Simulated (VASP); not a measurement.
# WSe2: single point with PBEsol

WSe2, a sheet with vacuum:

```
CELL_PARAMETERS angstrom
3.24991 0.00000 0.00000
-1.62496 2.81451 0.00000
0.00000 0.00000 19.35598
ATOMIC_POSITIONS crystal
Se 0.66667 0.33333 0.41331
Se 0.66667 0.33333 0.58669
W 0.33333 0.66667 0.50000
```

```json
{
 "Program": "VASP 6.6.1",
 "Task": "single point",
 "Functional": "PBEsol",
 "Potentials or basis": "VASP PAW PBE potentials, release 64 (Se, W_sv)",
 "Cutoff": "400 eV",
 "k mesh": "12 × 12 × 1",
 "Occupations": "gaussian, width 0.03 eV",
 "Spin": "no spin polarisation",
 "Dipole correction": "yes",
 "Further INCAR settings": "ALGO = Normal; EDIFF = 1e-06; NBANDS = 20; NELMDL = -8"
}
```

| Item | Value |
| --- | --- |
| Largest force | 0.109 eV/Å |
| Band gap on the k mesh | 1.66 eV (least direct gap 1.77 eV) |

Forces in eV/Å, atoms in the order of the input:
```
Se   0.000  0.000 -0.109
Se   0.000  0.000  0.109
W    0.000  0.000  0.000
```

Levels at points of the mesh, in eV from the valence-band top:
```
           k point  band 9  band 10  band 11  band 12  band 13  band 14  band 15  band 16  band 17  band 18
(0.00, 0.00, 0.00)   -2.31    -2.31    -1.13    -1.13    -0.48     3.12     3.12     3.31     3.31     4.41
(0.50, 0.00, 0.00)   -4.28    -2.99    -2.24    -1.04    -0.79     2.61     2.90     3.78     4.52     4.57
```

It took 100 s on 1 thread of AMD EPYC (Zen 3) (shared host), peak memory 0.23 GiB.

Caveat: the PAW data sets were made with another functional, which shifts forces and pressure a little; spin-orbit coupling is left out, which moves the levels of the heavy elements.
